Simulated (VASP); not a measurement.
Runs of VASP 6.6.1 on C. The structure is that of space group Fmmm (No. 69), or close to it. The cells are those of the table. 

| task | cell | pressure (GPa) |
| --- | --- | --- |
| single point | a = 4.052, b = 3.661, c = 2.456 Å, angles 80.3, 63.0, 36.7°, 2 atoms | 4.6 |
| electric field gradients | a = 4.052, b = 3.661, c = 2.456 Å, angles 80.3, 63.0, 36.7°, 2 atoms | 4.6 |
| single point | a = 3.910, b = 3.503, c = 2.456 Å, angles 79.9, 61.9, 38.2°, 2 atoms | 5.4 |
| single point | a = 3.995, b = 3.598, c = 2.456 Å, angles 80.2, 62.5, 37.3°, 2 atoms | (a) |

Alike in all rows: level PBE; potentials or basis VASP PAW PBE potentials, release 64 (C); no spin polarisation; k mesh 18 × 18 × 18; cutoff (eV) 520; smearing fermi-dirac 0.05 eV.

Estimate the missing entries.

(a) 4.9.

Caveats: the cell stands under pressure; this functional lacks dispersion, which binds layers or chains, so the pressure and a relaxed spacing across them are unreliable.

Run times: 4 timed runs behind this (inputs of 2 atoms) needed 76 s to 1.9 min of wall time each, on one MPI rank of Intel Xeon 6975P-C (Granite Rapids). Launch command: `mpirun -np 1 vasp_std > vasp.out`. The hosts were shared, so the times are rough.
